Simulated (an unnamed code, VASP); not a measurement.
**BaTiO3: VASP beside the unnamed code**

POSCAR

```
BaTiO3
1.0
    2.8368974874      1.6378835280      2.3209936158
   -2.8368974874      1.6378835280      2.3209936158
    0.0000000000     -3.2757670560      2.3209936158
Ba Ti O
1 1 3
Direct
    0.9999656897      0.9999656897      0.9999656897
    0.5077048750      0.5077048750      0.5077048750
    0.4060839471      0.4060839471      0.9003515670
    0.4922539385      0.9865215584      0.4922539385
    0.9865215584      0.4922539385      0.4922539385
```

Contents of INCAR.step1:

```
ALGO = Normal
EDIFF = 1E-4
ENCUT = 520
GGA = PE
ISMEAR = 0
LASPH = True
LCHARG = False
LDAU = True
LDAUJ = 0 0 0
LDAUL = -1 2 -1
LDAUTYPE = 2
LDAUU = 0 4 0
LMAXMIX = 4
LREAL = False
LWAVE = True
NBANDS = 28
NELM = 150
PREC = Accurate
SIGMA = 0.05
```

File INCAR.step2:

```
ALGO = Normal
EDIFF = 1E-7
ENCUT = 520
ISIF = 2
ISMEAR = 0
ISTART = 1
LASPH = True
LCHARG = False
LDAU = True
LDAUJ = 0 0 0
LDAUL = -1 2 -1
LDAUPRINT = 1
LDAUTYPE = 2
LDAUU = 0 4 0
LMAXMIX = 4
LMIXTAU = True
LREAL = False
LWAVE = False
METAGGA = R2SCAN
NBANDS = 28
NELM = 150
PREC = Accurate
SIGMA = 0.05
```

KPOINTS

```
k-points
0
Gamma
  6 6 6
```

Input for the unnamed code:

```yaml
crystal:
  lattice:
    - [2.8368974874, 1.637883528, 2.3209936158]
    - [-2.8368974874, 1.637883528, 2.3209936158]
    - [0.0, -3.275767056, 2.3209936158]
  atoms:
    - { symbol: Ba, position: [0.9999656897, 0.9999656897, 0.9999656897] }
    - { symbol: Ti, position: [0.507704875, 0.507704875, 0.507704875] }
    - { symbol: O, position: [0.4060839471, 0.4060839471, 0.900351567] }
    - { symbol: O, position: [0.4922539385, 0.9865215584, 0.4922539385] }
    - { symbol: O, position: [0.9865215584, 0.4922539385, 0.4922539385] }
basis:
  ecutwfc: 500
kpoints:
  mp_grid: { grid: [6, 6, 6] }
hamiltonian:
  xc: r2scan
  hubbard: { sites: [{ species: Ti, l: d, u_eff: 4.0 }] }
scf:
  occupations: { method: gaussian, width: 0.05 }
output:
  forces: true
  stress: true
  eigenvalues: true
```

Alike in both runs: task single point; functional r2SCAN; k mesh 6 × 6 × 6; occupations gaussian, width 0.05 eV; no spin polarisation; Hubbard terms Ti d U = 4.0 eV.

|  | VASP | unnamed code |
| --- | --- | --- |
| version | VASP 6.6.1 | unnamed code |
| potentials or method | VASP PAW PBE potentials, release 64 (Ba_sv, Ti_sv, O) | scalar-relativistic, plane waves, PAW |
| plane-wave cutoff (eV) | 520 | 500 |
| valence electrons in the cell | 40 | 40 |

VASP gave:

* gap on the k mesh at the Fermi level (eV): 3.20
* least direct gap on the mesh (eV): 3.72
* pressure (GPa): 17.2
* traceless stress, the component that is largest in VASP (GPa): -7.63
* rms of the force components (eV/Å): 2.144

Task: Which values does the unnamed code return?

Result: gap on the k mesh at the Fermi level (eV): 3.22; least direct gap on the mesh (eV): 3.72; pressure (GPa): 12.4; traceless stress, the component that is largest in VASP (GPa): -6.09; rms of the force components (eV/Å): 1.812.

VASP's potentials were made for PBE, not for r2SCAN. The programs project onto different local orbitals, so the same U acts differently, and such runs can settle in different states. Atom by atom the forces differ by 0.446 eV/Å (rms over components).

Spin-orbit coupling is off throughout.

Run times:

- unnamed code: 17 s of wall time on 2 threads of an Intel Xeon Platinum 8488C (Sapphire Rapids), started by `dft run input.yaml --threads 2 --pin off --max-ram 5120MiB --backend cpu --events-out ev --progress --plain --runs-dir out`.

Each time is that of a single run on a host shared with other jobs, which can slow it. A time includes anything else that the run computed. The unnamed code was a development build. These times show the scale of the cost.
